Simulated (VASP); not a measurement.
# HfN (Fm-3m) in VASP: a series of runs

Runs on HfN. Level: PBE+D3(BJ). Tasks: single point, relaxation of cell and atoms.

All numbers are computed with VASP 6.6.1; they aren't measurements. Logs are shortened: lines on timing, memory, paths and dates and some standing lists are left out, and cuts for length are marked.

## 1. The cell of the first run

Symmetry: Fm-3m, No. 225, cubic system. Conventional cell: a = 4.517 Å, b = 4.517 Å, c = 4.517 Å, α = 90.00°, β = 90.00°, γ = 90.00°. Within 3.0 Å of Hf (site symmetry m-3m) lie 6 N at 2.26 Å. Within 3.0 Å of N (site symmetry m-3m) lie 6 Hf at 2.26 Å.

## 2. Single point, PBE+D3(BJ)

Input file INCAR:

```
PREC = Accurate
ENCUT = 600
EDIFF = 1E-6
ISMEAR = 0
SIGMA = 0.1
LREAL = False
LASPH = True
NELM = 120
ALGO = Normal
ISIF = 2
LWAVE = False
LCHARG = True
GGA = PE
IVDW = 12
LELF = True
LVHAR = True
NBANDS = 14
GGA_COMPAT = False
```

Input file KPOINTS:

```
regular mesh
0
Gamma
  16 16 16
```

Input file POSCAR:

```
HfN
1.0
    0.0000000000      2.2583962019      2.2583962019
    2.2583962019      0.0000000000      2.2583962019
    2.2583962019      2.2583962019      0.0000000000
Hf N
1 1
Direct
    0.0000000000      0.0000000000      0.0000000000
    0.5000000000      0.5000000000      0.5000000000
```

Potentials or basis: VASP PAW PBE potentials, release 64 (Hf_pv, N).

Started as:

```bash
$ cat potpaw_PBE.64/Hf_pv/POTCAR potpaw_PBE.64/N/POTCAR > POTCAR
$ mpirun -np 1 vasp_std > vasp.out
```

OUTCAR:

```text
PREC = Accurate
   ENCUT = 600
   EDIFF = 1E-6
   ISMEAR = 0
   LREAL = False
   LASPH = True
   NELM = 120
   ISIF = 2
   GGA = PE
   IVDW = 12
 IVDW          = 12

 ion  position               nearest neighbor table
   1  0.000  0.000  0.000-   2 2.26   2 2.26   2 2.26   2 2.26   2 2.26   2 2.26
   2  0.500  0.500  0.500-   1 2.26   1 2.26   1 2.26   1 2.26   1 2.26   1 2.26

  LATTYP: Found a face centered cubic cell.
 ALAT       =     4.5167924038

  Lattice vectors:

 A1 = (   0.0000000000,   2.2583962019,   2.2583962019)
 A2 = (   2.2583962019,   0.0000000000,   2.2583962019)
 A3 = (   2.2583962019,   2.2583962019,   0.0000000000)

Analysis of symmetry for initial positions (statically):
=====================================================================
 Subroutine PRICEL returns:
 Original cell was already a primitive cell.

 Routine SETGRP: Setting up the symmetry group for a
 face centered cubic supercell.

 Subroutine GETGRP returns: Found 48 space group operations
 (whereof 48 operations were pure point group operations)
 out of a pool of 48 trial point group operations.

The static configuration has the point symmetry O_h .

Analysis of symmetry for dynamics (positions and initial velocities):
=====================================================================
 Subroutine PRICEL returns:
 Original cell was already a primitive cell.

 Routine SETGRP: Setting up the symmetry group for a
 face centered cubic supercell.

 Subroutine GETGRP returns: Found 48 space group operations
 (whereof 48 operations were pure point group operations)
 out of a pool of 48 trial point group operations.

The dynamic configuration has the point symmetry O_h .

 Subroutine INISYM returns: Found 48 space group operations
 (whereof 48 operations are pure point group operations),
 and found     1 'primitive' translations

----------------------------------------------------------------------------------------

                                     Primitive cell

  volume of cell :      23.0372

  direct lattice vectors                    reciprocal lattice vectors
     0.000000000  2.258396202  2.258396202    -0.221396051  0.221396051  0.221396051
     2.258396202  0.000000000  2.258396202     0.221396051 -0.221396051  0.221396051
     2.258396202  2.258396202  0.000000000     0.221396051  0.221396051 -0.221396051

  length of vectors
     3.193854538  3.193854538  3.193854538     0.383469208  0.383469208  0.383469208

  position of ions in fractional coordinates (direct lattice)
     0.000000000  0.000000000  0.000000000
     0.500000000  0.500000000  0.500000000

  ion indices of the primitive-cell ions
   primitive index   ion index
                 1           1
                 2           2

----------------------------------------------------------------------------------------

 KPOINTS: regular mesh

Automatic generation of k-mesh.
 Grid dimensions read from file:
 generate k-points for:   16   16   16

 Generating k-lattice:

  Cartesian coordinates                     Fractional coordinates (reciprocal lattice)
    -0.013837253  0.013837253  0.013837253     0.062500000  0.000000000  0.000000000
     0.013837253 -0.013837253  0.013837253     0.000000000  0.062500000  0.000000000
     0.013837253  0.013837253 -0.013837253     0.000000000  0.000000000  0.062500000

  Length of vectors
     0.023966826  0.023966826  0.023966826

  Shift w.r.t. Gamma in fractional coordinates (k-lattice)
     0.000000000  0.000000000  0.000000000

 Subroutine IBZKPT returns following result:
 ===========================================

 Found    145 irreducible k-points:

 Following reciprocal coordinates:
            Coordinates               Weight
  0.000000  0.000000  0.000000      1.000000
  0.062500  0.000000  0.000000      8.000000
  0.125000  0.000000  0.000000      8.000000
  0.187500  0.000000  0.000000      8.000000
  0.250000  0.000000  0.000000      8.000000
  0.312500  0.000000  0.000000      8.000000
[... 16 lines left out ...]
 -0.125000  0.062500  0.000000     24.000000
 -0.062500  0.062500  0.000000     12.000000
 [... further k-points ...]
   k-points           NKPTS =    145   k-points in BZ     NKDIM =    145   number of bands    NBANDS=     14
   number of dos      NEDOS =    301   number of ions     NIONS =      2
   total plane-waves  NPLWV =  21952
   dimension x,y,z NGX =    28 NGY =   28 NGZ =   28
   dimension x,y,z NGXF=    56 NGYF=   56 NGZF=   56
   ions per type =               1   1
   NGX,Y,Z   is equivalent  to a cutoff of  14.57, 14.57, 14.57 a.u.
   NGXF,Y,Z  is equivalent  to a cutoff of  29.15, 29.15, 29.15 a.u.
 SYSTEM =  unknown system
   PREC   = accura    normal or accurate (medium, high low for compatibility)
   ISTART =      0    job   : 0-new  1-cont  2-samecut
   ICHARG =      2    charge: 1-file 2-atom 10-const
   ISPIN  =      1    spin polarized calculation?
   LNONCOLLINEAR =      F non collinear calculations
   LSORBIT =      F    spin-orbit coupling
   LASPH  =      T    aspherical Exc in radial PAW
   ENCUT  =  600.0 eV  44.10 Ry    6.64 a.u.   6.38  6.38  6.38*2*pi/ulx,y,z
   NELM   =    120;   NELMIN=  2; NELMDL= -5     # of ELM steps
   EDIFF  = 0.1E-05   stopping-criterion for ELM
   LREAL  =      F    real-space projection
   EDIFFG = 0.1E-04   stopping-criterion for IOM
   NSW    =      0    number of steps for IOM
   IBRION =     -1    ionic relax: 0-MD 1-quasi-New 2-CG
   NFREE  =      0    steps in history (QN), initial steepest desc. (CG)
   ISIF   =      2    stress and relaxation
   ISYM   =      2    0-nonsym 1-usesym 2-fastsym
   POTIM  = 0.5000    time-step for ionic-motion
   TEBEG  =    0.0;   TEEND  =   0.0 temperature during run
   PSTRESS=    0.0 pullay stress
   NELECT =      15.0000    total number of electrons
   NUPDOWN=      -1.0000    fix difference up-down
   EMIN   =  10.00;   EMAX   =-10.00  energy-range for DOS
   EFERMI =   0.00;   METHOD = LEGACY
   ISMEAR =     0;   SIGMA  =   0.10  broadening in eV -4-tet -1-fermi 0-gaus
   EFERMI_NEDOS =   21; number of points for ismear=-14 and -15
   IALGO  =     38    algorithm
   IMIX   =      4    mixing-type and parameters
     AMIX     =   0.40;   BMIX     =  1.00
     AMIX_MAG =   1.60;   BMIX_MAG =  1.00
  volume/ion in A,a.u.               =      11.52        77.73
  Fermi-wavevector in a.u.,A,eV,Ry     =   1.418933  2.681394 27.393560  2.013370
  Thomas-Fermi vector in A             =   2.540006
   LORBIT       =      0    0 simple, 1 ext, 2 COOP (PROOUT), +10 PAW based schemes
   GGA     = PE    functional components
   LHFCALC =     F    Hartree Fock is set to
   AEXX    =    0.0000 exact exchange contribution
   IVDW    =    12    specifies the selected vdW correction
   LEPSILON=     F    determine dielectric tensor
   LRPA    =     F    only Hartree local field effects (RPA)
 non-spin polarized calculation
 Gauss-broadening in eV      SIGMA  =   0.10
  energy-cutoff  :      600.00
  volume of cell :       23.04
 maximum number of plane-waves:       785
 NGX is ok and might be reduce to    28

 number of electron      15.0000002 magnetization

 Free energy of the ion-electron system (eV)
  ---------------------------------------------------
  ext. energy  EPLUGINS =         0.00000000
  ---------------------------------------------------
  free energy    TOTEN  =       -21.75916398 eV

  energy without entropy =      -21.75623335  energy(sigma->0) =      -21.75769867

 E-fermi :   8.3937     XC(G=0): -12.7367

 val. band max:        8.3936129305   @ k =  -0.1250   0.0625   0.0000
 cond. band min:       8.3982101252   @ k =   0.3750   0.1250   0.0000
 fundamental gap:      0.0045971947
 Fermi energy:         8.3937396191

 k-point     1 :       0.0000    0.0000    0.0000
  band No.  band energies     occupation
      1     -22.7575      2.00000
      2     -22.7575      2.00000
      3     -22.7575      2.00000
      4      -9.1235      2.00000
      5       5.3632      2.00000
      6       5.3632      2.00000
      7       5.3632      2.00000
      8       8.0454      2.00000
      9       8.0454      2.00000
     10       8.0454      2.00000
     11      10.1965      0.00000
     12      10.3630      0.00000
     13      10.3630      0.00000
     14      17.9587      0.00000

 k-point     2 :       0.0625    0.0000    0.0000
  band No.  band energies     occupation
      1     -22.7979      2.00000
      2     -22.7609      2.00000
      3     -22.7609      2.00000
      4      -9.0329      2.00000
      5       4.9569      2.00000
      6       5.1282      2.00000
      7       5.1282      2.00000
      8       8.1571      1.99918
      9       8.1804      1.99745
     10       8.1804      1.99745
     11      10.4894      0.00000
     12      10.6678      0.00000
     13      10.6678      0.00000
     14      18.2669      0.00000

 k-point     3 :       0.1250    0.0000    0.0000
  band No.  band energies     occupation
      1     -22.9109      2.00000
      2     -22.7704      2.00000
      3     -22.7704      2.00000
      4      -8.7727      2.00000
      5       4.0458      2.00000
      6       4.5826      2.00000
      7       4.5826      2.00000
      8       8.3495      1.46869
      9       8.5355      0.04498
     10       8.5355      0.04498
     11      11.2334      0.00000
     12      11.4616      0.00000
     13      11.4616      0.00000
     14      19.1229      0.00000
[... 324 lines left out ...]
 k-point    23 :      -0.1250    0.0625    0.0000
  band No.  band energies     occupation
      1     -22.9764      2.00000
      2     -22.8047      2.00000
      3     -22.7652      2.00000
      4      -8.5877      2.00000
      5       3.4506      2.00000
      6       4.1141      2.00000
      7       4.5534      2.00000
      8       8.3936      1.00143
      9       8.5099      0.10033
     10       9.2311      0.00000
     11      10.8979      0.00000
     12      12.1769      0.00000
     13      12.4220      0.00000
     14      19.7250      0.00000

 k-point    24 :      -0.0625    0.0625    0.0000
  band No.  band energies     occupation
      1     -22.8538      2.00000
      2     -22.7817      2.00000
      3     -22.7594      2.00000
      4      -8.8878      2.00000
      5       4.3454      2.00000
      6       4.7003      2.00000
      7       5.0140      2.00000
      8       8.2082      1.99132
      9       8.2197      1.98616
     10       8.6590      0.00018
     11      10.4524      0.00000
     12      11.2437      0.00000
     13      11.3982      0.00000
     14      18.7554      0.00000

 [... further k-points ...]

------------------------ aborting loop because EDIFF is reached ----------------------------------------

 Edisp (eV)   -0.77303

 E8    (eV) :    -0.3626

  FORCE on cell =-STRESS in cart. coord.  units (eV):
  Direction    XX          YY          ZZ          XY          YZ          ZX
  --------------------------------------------------------------------------------------
  -------------------------------------------------------------------------------------
  Total      -0.35886    -0.35886    -0.35886    -0.00000    -0.00000     0.00000
  in kB     -24.95745   -24.95745   -24.95745    -0.00000    -0.00000     0.00000
  external pressure =      -24.96 kB  Pullay stress =        0.00 kB

 VOLUME and BASIS-vectors are now :
 -----------------------------------------------------------------------------
  energy-cutoff  :      600.00
  volume of cell :       23.04
      direct lattice vectors                 reciprocal lattice vectors
     0.000000000  2.258396202  2.258396202    -0.221396051  0.221396051  0.221396051
     2.258396202  0.000000000  2.258396202     0.221396051 -0.221396051  0.221396051
     2.258396202  2.258396202  0.000000000     0.221396051  0.221396051 -0.221396051

 POSITION                                       TOTAL-FORCE (eV/Angst)
 -----------------------------------------------------------------------------------
      0.00000      0.00000      0.00000         0.000000      0.000000      0.000000
      2.25840      2.25840      2.25840         0.000000     -0.000000     -0.000000
 -----------------------------------------------------------------------------------
    total drift:                                0.000000      0.000000      0.000000

  FREE ENERGIE OF THE ION-ELECTRON SYSTEM (eV)
  ---------------------------------------------------
  free  energy   TOTEN  =       -22.5321963148 eV

  energy  without entropy=      -22.5292656830  energy(sigma->0) =      -22.53073100
```

Wall time 73 s (1 thread of Intel Xeon 8481C, shared host); peak memory 0.21 GiB.

Results:

```
Free energy                : -22.5322 eV
Pressure                   : -2.5 GPa
Band gap on the k mesh     : zero (an odd number of electrons rules out a gap without spin polarisation)
Dispersion energy per atom : -0.387 eV
```

Levels at points of the mesh, in eV from the Fermi level:
```
           k point  band 5  band 6  band 7  band 8  band 9  band 10  band 11  band 12
(0.00, 0.00, 0.00)   -3.03   -3.03   -3.03   -0.35   -0.35    -0.35     1.80     1.97
(0.50, 0.00, 0.00)   -8.89   -6.19   -6.19    3.28    3.71     3.71     4.43     8.84
(0.50, 0.50, 0.00)   -5.42   -3.81   -3.70   -3.70    4.10     5.53     5.53     5.60
```

Caveat: spin-orbit coupling is left out, which moves the levels of the heavy elements; an odd number of electrons without spin polarisation forces a metal; a magnetic or distorted state may lie lower.

## 3. Relaxation of cell and atoms, PBE+D3(BJ)

This run uses another cell than the first one, of 11.48 Å³/atom.

Input file INCAR:

```
PREC     = Accurate       # precision mode
ENCUT    = 600            # plane-wave cutoff, eV
EDIFF    = 1E-7           # SCF threshold, eV
ISMEAR   = 0              # smearing method
SIGMA    = 0.1            # smearing width, eV
LREAL    = False          # projectors in reciprocal space
LASPH    = True           # aspherical terms in the spheres
NELM     = 120            # most SCF steps
ALGO     = Normal         # electronic algorithm
ISIF     = 3              # what is computed and relaxed
LWAVE    = False          # write WAVECAR
LCHARG   = False          # write CHGCAR
GGA      = PE             # functional
IVDW     = 12             # dispersion correction
IBRION   = 2              # ionic algorithm
NSW      = 100            # ionic steps
EDIFFG   = -0.002         # ionic threshold
GGA_COMPAT= False        
NELMIN   = 4
```

Input file KPOINTS:

```
Automatic mesh
0
Gamma
  16 16 16
```

Input file POSCAR:

```
HfN
1.0
    0.0000000000      2.2558601200      2.2558601200
    2.2558601200      0.0000000000      2.2558601200
    2.2558601200      2.2558601200      0.0000000000
Hf N
1 1
Direct
    0.0000000000      0.0000000000      0.0000000000
    0.5000000000      0.5000000000      0.5000000000
```

Potentials or basis: VASP PAW PBE potentials, release 64 (Hf_pv, N).

Started as:

```bash
$ cat potpaw_PBE.64/Hf_pv/POTCAR potpaw_PBE.64/N/POTCAR > POTCAR
$ mpirun -np 1 vasp_std > vasp.out
```

Wall time 2.2 min (1 thread of Intel Xeon 8481C, shared host); peak memory 0.22 GiB.

It converged, with:

```
Free energy                           : -22.5337 eV
Relaxed volume                        : 11.42 Å³/atom
Relaxed cell                          : a = 3.184 Å, b = 3.184 Å, c = 3.184 Å, α = 60.00°, β = 60.00°, γ = 60.00°
Space group after relaxing (to 0.1 Å) : Fm-3m (No. 225)
Energy gained by relaxing             : 0.3 meV/atom
Ionic steps                           : 3
Pressure after relaxing               : 0.0 GPa
Band gap on the k mesh                : zero (an odd number of electrons rules out a gap without spin polarisation)
Dispersion energy per atom            : -0.390 eV
```

The path:
| step | energy change (eV) | largest force (eV/Å) | pressure (GPa) | volume (Å³) |
| --- | --- | --- | --- | --- |
| 1 | 0.0000 | 0.0000 | -1.56 | 22.96 |
| 2 | 0.0017 | 0.0000 | 3.09 | 22.59 |
| 3 | -0.0006 | 0.0000 | 0.01 | 22.83 |

Final structure:
```yaml
crystal:
  lattice:
    - [0.00000, 2.25165, 2.25165]
    - [2.25165, 0.00000, 2.25165]
    - [2.25165, 2.25165, 0.00000]
  atoms:
    - { symbol: Hf, position: [0.00000, 0.00000, 0.00000] }
    - { symbol: N, position: [0.50000, 0.50000, 0.50000] }
```

Levels at points of the mesh, in eV from the Fermi level:
```
           k point  band 6  band 7  band 8  band 9  band 10  band 11
(0.00, 0.00, 0.00)   -3.04   -3.04   -0.35   -0.35    -0.35     1.89
(0.50, 0.00, 0.00)   -6.24   -6.24    3.32    3.75     3.75     4.48
(0.50, 0.50, 0.00)   -3.85   -3.70   -3.70    4.15     5.60     5.60
```

Caveat: spin-orbit coupling is left out, which moves the levels of the heavy elements; an odd number of electrons without spin polarisation forces a metal; a magnetic or distorted state may lie lower.
